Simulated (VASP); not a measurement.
# AlGe4As (an interface model) in VASP: a series of runs

The runs below take AlGe4As (an interface model) through single point, with PBEsol.

Program: VASP 6.6.1. These are calculated values, not measurements. Logs are shortened: lines on timing, memory, paths and dates and some standing lists are left out, and cuts for length are marked.

## 1. The cell of the first run

The cell holds layers of an interface, 12 atoms: a = 4.012 Å, b = 5.674 Å, c = 12.040 Å, α = 90.00°, β = 90.00°, γ = 90.00°.

## 2. Single point, PBEsol

INCAR

```
PREC = Accurate
ENCUT = 520
EDIFF = 1E-7
ISMEAR = -1
SIGMA = 0.05
LREAL = F
LASPH = T
NELM = 100
ALGO = Normal
ISIF = 2
LWAVE = F
LCHARG = F
GGA = PS
NBANDS = 76
```

KPOINTS

```
Automatic mesh
0
Gamma
  1 1 1
  0.5 0.5 0.5
```

POSCAR

```
AlGe4As
1.0
    2.8370490000     -2.8370490000      0.0000000000
    0.0000000000      0.0000000000      5.6740990000
   -8.5137620000     -8.5137620000      0.0000000000
Al Ge As
2 8 2
Direct
    0.0008020000      0.9946650000      0.6678840000
    0.5057050000      0.5210950000      0.8314600000
    0.9813830000      0.9967840000      0.9987660000
    0.0138180000      0.2520170000      0.4954810000
    0.0058270000      0.0013740000      0.3390060000
    0.9936900000      0.2502870000      0.1633030000
    0.5098160000      0.4952210000      0.5034030000
    0.5163810000      0.7715890000      0.3302590000
    0.5006230000      0.4940570000      0.1670350000
    0.4688020000      0.7601580000      0.9992390000
    0.0082320000      0.2515320000      0.8412160000
    0.5033260000      0.7373560000      0.6732390000
```

Potentials or basis: VASP PAW PBE potentials, release 64 (Al, Ge_d, As).

On the command line:

```bash
cat potpaw_PBE.64/Al/POTCAR potpaw_PBE.64/Ge_d/POTCAR potpaw_PBE.64/As/POTCAR > POTCAR
mpirun -np 1 vasp_std > vasp.out
```

OUTCAR:

```text
PREC = Accurate
   ENCUT = 520
   EDIFF = 1E-7
   ISMEAR = -1
   LREAL = F
   LASPH = T
   NELM = 100
   ISIF = 2
   GGA = PS

 ion  position               nearest neighbor table
   1  0.001  0.995  0.668-  12 2.47  12 2.49   4 2.54  11 2.55
   2  0.506  0.521  0.831-  12 2.27  10 2.44  11 2.52  11 2.53
   3  0.981  0.997  0.999-  10 2.37  11 2.39   6 2.45  10 2.46
   4  0.014  0.252  0.495-   5 2.36   7 2.42   7 2.45   1 2.54
   5  0.006  0.001  0.339-   8 2.36   4 2.36   8 2.43   6 2.54
   6  0.994  0.250  0.163-   9 2.41   3 2.45   9 2.46   5 2.54
   7  0.510  0.495  0.503-   4 2.42   4 2.45  12 2.46   8 2.61
   8  0.516  0.772  0.330-   5 2.36   5 2.43   9 2.52   7 2.61
   9  0.501  0.494  0.167-   6 2.41   6 2.46   8 2.52  10 2.53
  10  0.469  0.760  0.999-   3 2.37   2 2.44   3 2.46   9 2.53
  11  0.008  0.252  0.841-   3 2.39   2 2.52   2 2.53   1 2.55
  12  0.503  0.737  0.673-   2 2.27   7 2.46   1 2.47   1 2.49

  LATTYP: Found a simple orthorhombic cell.
 ALAT       =     4.0121931729
 B/A-ratio  =     1.4142138116
 C/A-ratio  =     3.0009217324

  Lattice vectors:

 A1 = (   2.8370490000,  -2.8370490000,   0.0000000000)
 A2 = (   0.0000000000,   0.0000000000,   5.6740990000)
 A3 = (  -8.5137620000,  -8.5137620000,   0.0000000000)

Analysis of symmetry for initial positions (statically):
=====================================================================
 Subroutine PRICEL returns:
 Original cell was already a primitive cell.

 Routine SETGRP: Setting up the symmetry group for a
 simple orthorhombic supercell.

 Subroutine GETGRP returns: Found  1 space group operations
 (whereof  1 operations were pure point group operations)
 out of a pool of  8 trial point group operations.

The static configuration has the point symmetry C_1 .

Analysis of symmetry for dynamics (positions and initial velocities):
=====================================================================
 Subroutine PRICEL returns:
 Original cell was already a primitive cell.

 Routine SETGRP: Setting up the symmetry group for a
 simple orthorhombic supercell.

 Subroutine GETGRP returns: Found  1 space group operations
 (whereof  1 operations were pure point group operations)
 out of a pool of  8 trial point group operations.

The dynamic configuration has the point symmetry C_1 .

 Subroutine INISYM returns: Found  1 space group operations
 (whereof  1 operations are pure point group operations),
 and found     1 'primitive' translations

----------------------------------------------------------------------------------------

                                     Primitive cell

  volume of cell :     274.1039

  direct lattice vectors                    reciprocal lattice vectors
     2.837049000 -2.837049000  0.000000000     0.176239466 -0.176239466  0.000000000
     0.000000000  0.000000000  5.674099000     0.000000000  0.000000000  0.176239435
    -8.513762000 -8.513762000  0.000000000    -0.058728445 -0.058728445  0.000000000

  length of vectors
     4.012193173  5.674099000 12.040277687     0.249240243  0.176239435  0.083054563

  position of ions in fractional coordinates (direct lattice)
     0.000802000  0.994665000  0.667884000
     0.505705000  0.521095000  0.831460000
     0.981383000  0.996784000  0.998766000
     0.013818000  0.252017000  0.495481000
     0.005827000  0.001374000  0.339006000
     0.993690000  0.250287000  0.163303000
     0.509816000  0.495221000  0.503403000
     0.516381000  0.771589000  0.330259000
     0.500623000  0.494057000  0.167035000
     0.468802000  0.760158000  0.999239000
     0.008232000  0.251532000  0.841216000
     0.503326000  0.737356000  0.673239000

  ion indices of the primitive-cell ions
   primitive index   ion index
                 1           1
                 2           2
                 3           3
                 4           4
                 5           5
                 6           6
                 7           7
                 8           8
                 9           9
                10          10
                11          11
                12          12

----------------------------------------------------------------------------------------

 KPOINTS: Automatic mesh

Automatic generation of k-mesh.
 Grid dimensions read from file:
 generate k-points for:    1    1    1

 Generating k-lattice:

  Cartesian coordinates                     Fractional coordinates (reciprocal lattice)
     0.176239466 -0.176239466  0.000000000     1.000000000  0.000000000  0.000000000
     0.000000000  0.000000000  0.176239435     0.000000000  1.000000000  0.000000000
    -0.058728445 -0.058728445  0.000000000     0.000000000  0.000000000  1.000000000

  Length of vectors
     0.249240243  0.176239435  0.083054563

  Shift w.r.t. Gamma in fractional coordinates (k-lattice)
     0.500000000  0.500000000  0.500000000

 Subroutine IBZKPT returns following result:
 ===========================================

 Found      1 irreducible k-points:

 Following reciprocal coordinates:
            Coordinates               Weight
  0.500000  0.500000  0.500000      1.000000
   k-points           NKPTS =      1   k-points in BZ     NKDIM =      1   number of bands    NBANDS=     76
   number of dos      NEDOS =    301   number of ions     NIONS =     12
   total plane-waves  NPLWV = 113400
   dimension x,y,z NGX =    30 NGY =   42 NGZ =   90
   dimension x,y,z NGXF=    60 NGYF=   84 NGZF=  180
   ions per type =               2   8   2
   NGX,Y,Z   is equivalent  to a cutoff of  12.43, 12.31, 12.43 a.u.
   NGXF,Y,Z  is equivalent  to a cutoff of  24.86, 24.61, 24.85 a.u.
 SYSTEM =  unknown system
   PREC   = accura    normal or accurate (medium, high low for compatibility)
   ISTART =      0    job   : 0-new  1-cont  2-samecut
   ICHARG =      2    charge: 1-file 2-atom 10-const
   ISPIN  =      1    spin polarized calculation?
   LNONCOLLINEAR =      F non collinear calculations
   LSORBIT =      F    spin-orbit coupling
   LASPH  =      T    aspherical Exc in radial PAW
   ENCUT  =  520.0 eV  38.22 Ry    6.18 a.u.   7.46 10.55 22.39*2*pi/ulx,y,z
   NELM   =    100;   NELMIN=  2; NELMDL= -5     # of ELM steps
   EDIFF  = 0.1E-06   stopping-criterion for ELM
   LREAL  =      F    real-space projection
   EDIFFG = 0.1E-05   stopping-criterion for IOM
   NSW    =      0    number of steps for IOM
   IBRION =     -1    ionic relax: 0-MD 1-quasi-New 2-CG
   NFREE  =      0    steps in history (QN), initial steepest desc. (CG)
   ISIF   =      2    stress and relaxation
   ISYM   =      2    0-nonsym 1-usesym 2-fastsym
   POTIM  = 0.5000    time-step for ionic-motion
   TEBEG  =    0.0;   TEEND  =   0.0 temperature during run
   PSTRESS=    0.0 pullay stress
   NELECT =     128.0000    total number of electrons
   NUPDOWN=      -1.0000    fix difference up-down
   EMIN   =  10.00;   EMAX   =-10.00  energy-range for DOS
   EFERMI =   0.00;   METHOD = LEGACY
   ISMEAR =    -1;   SIGMA  =   0.05  broadening in eV -4-tet -1-fermi 0-gaus
   EFERMI_NEDOS =   21; number of points for ismear=-14 and -15
   IALGO  =     38    algorithm
   IMIX   =      4    mixing-type and parameters
     AMIX     =   0.40;   BMIX     =  1.00
     AMIX_MAG =   1.60;   BMIX_MAG =  1.00
  volume/ion in A,a.u.               =      22.84       154.15
  Fermi-wavevector in a.u.,A,eV,Ry     =   1.270105  2.400151 21.948477  1.613168
  Thomas-Fermi vector in A             =   2.403111
   LORBIT       =      0    0 simple, 1 ext, 2 COOP (PROOUT), +10 PAW based schemes
   GGA     = PS    functional components
   LHFCALC =     F    Hartree Fock is set to
   AEXX    =    0.0000 exact exchange contribution
   IVDW    =     0    specifies the selected vdW correction
   LEPSILON=     F    determine dielectric tensor
   LRPA    =     F    only Hartree local field effects (RPA)
 non-spin polarized calculation
  energy-cutoff  :      520.00
  volume of cell :      274.10
 maximum number of plane-waves:      7360
 NGX is ok and might be reduce to    28
   NGX = 15   NGY = 21   NGZ = 45

 number of electron     127.9999974 magnetization

 Free energy of the ion-electron system (eV)
  ---------------------------------------------------
  ext. energy  EPLUGINS =         0.00000000
  ---------------------------------------------------
  free energy    TOTEN  =       -70.96238485 eV

  energy without entropy =      -70.96238485  energy(sigma->0) =      -70.96238485

 E-fermi :   4.1785     XC(G=0):  -9.8344

 val. band max:        2.9526917506   @ k =   0.5000   0.5000   0.5000
 cond. band min:       6.0375638798   @ k =   0.5000   0.5000   0.5000
 fundamental gap:      3.0848721292
 Fermi energy:         4.1785004866

 k-point     1 :       0.5000    0.5000    0.5000
  band No.  band energies     occupation
      1     -20.3236      2.00000
      2     -20.3098      2.00000
      3     -20.3085      2.00000
      4     -20.2981      2.00000
      5     -20.2734      2.00000
      6     -20.2647      2.00000
      7     -20.2620      2.00000
      8     -20.2460      2.00000
      9     -20.2337      2.00000
     10     -20.2294      2.00000
     11     -20.2153      2.00000
     12     -20.2013      2.00000
     13     -20.1712      2.00000
     14     -20.1681      2.00000
     15     -20.1645      2.00000
     16     -20.1565      2.00000
     17     -20.1418      2.00000
     18     -20.1362      2.00000
     19     -20.0980      2.00000
     20     -20.0915      2.00000
     21     -20.0773      2.00000
     22     -20.0316      2.00000
     23     -20.0163      2.00000
     24     -20.0085      2.00000
     25     -19.9969      2.00000
     26     -19.9900      2.00000
     27     -19.9565      2.00000
     28     -19.9502      2.00000
     29     -19.9418      2.00000
     30     -19.9332      2.00000
     31     -19.9312      2.00000
     32     -19.9222      2.00000
     33     -19.9128      2.00000
     34     -19.9030      2.00000
     35     -19.8954      2.00000
     36     -19.8912      2.00000
     37     -19.8651      2.00000
     38     -19.8535      2.00000
     39     -19.8515      2.00000
     40     -19.8450      2.00000
     41      -7.1937      2.00000
     42      -6.9694      2.00000
     43      -5.7223      2.00000
     44      -5.4807      2.00000
     45      -4.6361      2.00000
     46      -4.4334      2.00000
     47      -3.7976      2.00000
     48      -3.6240      2.00000
     49      -3.1713      2.00000
     50      -2.9979      2.00000
     51      -1.5393      2.00000
     52      -1.4087      2.00000
     53       0.4793      2.00000
     54       0.5501      2.00000
     55       0.7268      2.00000
     56       0.7827      2.00000
     57       1.5711      2.00000
     58       1.7446      2.00000
     59       1.8355      2.00000
     60       1.9753      2.00000
     61       2.6896      2.00000
     62       2.7032      2.00000
     63       2.8728      2.00000
     64       2.9527      2.00000
     65       6.0376      0.00000
     66       6.2569      0.00000
     67       6.6587      0.00000
     68       6.7242      0.00000
     69       7.5905      0.00000
     70       7.6867      0.00000
     71       7.8726      0.00000
     72       7.8928      0.00000
     73       8.4736      0.00000
     74       8.6751      0.00000
     75       8.9191      0.00000
     76       8.9383      0.00000

------------------------ aborting loop because EDIFF is reached ----------------------------------------

  FORCE on cell =-STRESS in cart. coord.  units (eV):
  Direction    XX          YY          ZZ          XY          YZ          ZX
  --------------------------------------------------------------------------------------
  -------------------------------------------------------------------------------------
  Total       -3.0650103     -3.3947138    -25.9886157     14.7971605      0.1607716      0.1936750
  in kB      -17.9154316    -19.8425966   -151.9072434     86.4915580      0.9397334      1.1320585
  external PRESSURE =     -63.2217572 kB  Pullay stress =       0.0000000 kB

 VOLUME and BASIS-vectors are now :
 -----------------------------------------------------------------------------
  energy-cutoff  :      520.00
  volume of cell :      274.10
      direct lattice vectors                 reciprocal lattice vectors
     2.837049000 -2.837049000  0.000000000     0.176239466 -0.176239466  0.000000000
     0.000000000  0.000000000  5.674099000     0.000000000  0.000000000  0.176239435
    -8.513762000 -8.513762000  0.000000000    -0.058728445 -0.058728445  0.000000000

 POSITION                                       TOTAL-FORCE (eV/Angst)
 -----------------------------------------------------------------------------------
     -5.68393     -5.68848      5.64383         0.012650     -0.087413     -0.045704
     -5.64414     -8.51356      2.95674        -0.955649     -1.095985     -2.390328
     -5.71902    -11.28749      5.65585        -0.879888     -0.234217     -0.529229
     -4.17920     -4.25761      1.42997        -1.095041     -0.823637      0.692410
     -2.86968     -2.90275      0.00780         1.170311      0.593289     -0.193271
      1.42882     -4.20947      1.42015        -0.269598     -0.637356      0.336644
     -2.83948     -5.73223      2.80993         0.711758      0.513593      0.084673
     -1.34675     -4.27674      4.37807        -0.727937     -0.011666     -0.671926
     -0.00180     -2.84239      2.80333        -0.060952      0.301461      0.093700
     -7.17727     -9.83730      4.31321         0.154905     -0.736168      0.378403
     -7.13856     -7.18527      1.42722         0.930909      1.095586      0.853555
     -4.30384     -7.15976      4.18383         1.008533      1.122514      1.391073
 -----------------------------------------------------------------------------------
    total drift:                               -0.000617     -0.000074     -0.002066

  FREE ENERGIE OF THE ION-ELECTRON SYSTEM (eV)
  ---------------------------------------------------
  free  energy   TOTEN  =       -70.9623848453 eV

  energy  without entropy=      -70.9623848452  energy(sigma->0) =      -70.96238485
```

It took 43 s on 1 thread of Oxide Virtual Turin-like, shared host; peak memory 0.28 GiB.

What came out:

```
Free energy   : -70.9624 eV
Pressure      : -6.3 GPa
Largest force : 2.798 eV/Å
```

Forces in eV/Å, atoms in the order of the input:
```
Al   0.013 -0.087 -0.046
Al  -0.956 -1.096 -2.390
Ge  -0.880 -0.234 -0.529
Ge  -1.095 -0.824  0.692
Ge   1.170  0.593 -0.193
Ge  -0.270 -0.637  0.337
Ge   0.712  0.514  0.085
Ge  -0.728 -0.012 -0.672
Ge  -0.061  0.301  0.094
Ge   0.155 -0.736  0.378
As   0.931  1.096  0.854
As   1.009  1.123  1.391
```

Caveat: the k points lie up to 1.57 Å⁻¹ apart, too coarse for converged energies, forces and pressures; the PAW data sets were made with another functional, which shifts forces and pressure a little.

(Part 1 of 2 ends here.)
